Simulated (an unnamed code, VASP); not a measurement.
**Li: VASP beside the unnamed code**

```xyz
1
Lattice="2.8577 0.0000 0.0000 0.0000 2.8577 0.0000 0.0000 0.0000 2.8577" Properties=species:S:1:pos:R:3 pbc="T T T"
Li    0.0000    0.0000    0.0000
```

Alike in both runs: task relaxation of cell and atoms; functional LDA; k mesh 11 × 11 × 11; occupations fermi-dirac, width 0.1 eV; no spin polarisation.

```csv
,VASP,unnamed code
version,VASP 6.6.1,unnamed code
potentials or method,"VASP PAW LDA potentials, release 64 (Li_sv), cutoff 600 eV","plane waves (420 eV) with PAW, scalar-relativistic"
valence electrons in the cell,3,3
```

VASP gave:

* relaxed volume (Å³/atom): 18.68
* relaxed cell length with the largest relative difference (Å): 2.654

Question: What did the unnamed code give for the same quantities?

Answer: Relaxed volume (Å³/atom): 19.05; relaxed cell length with the largest relative difference (Å): 2.671.

The unnamed code warns that its potentials were made for another functional, while VASP's fit it. LDA's correlation is that of Perdew and Zunger in VASP and of Perdew and Wang (1992) in the unnamed code.

Noted on VASP's run: the cutoff is short for stress, so the pressure is rough; the volume moved by over 15 %.
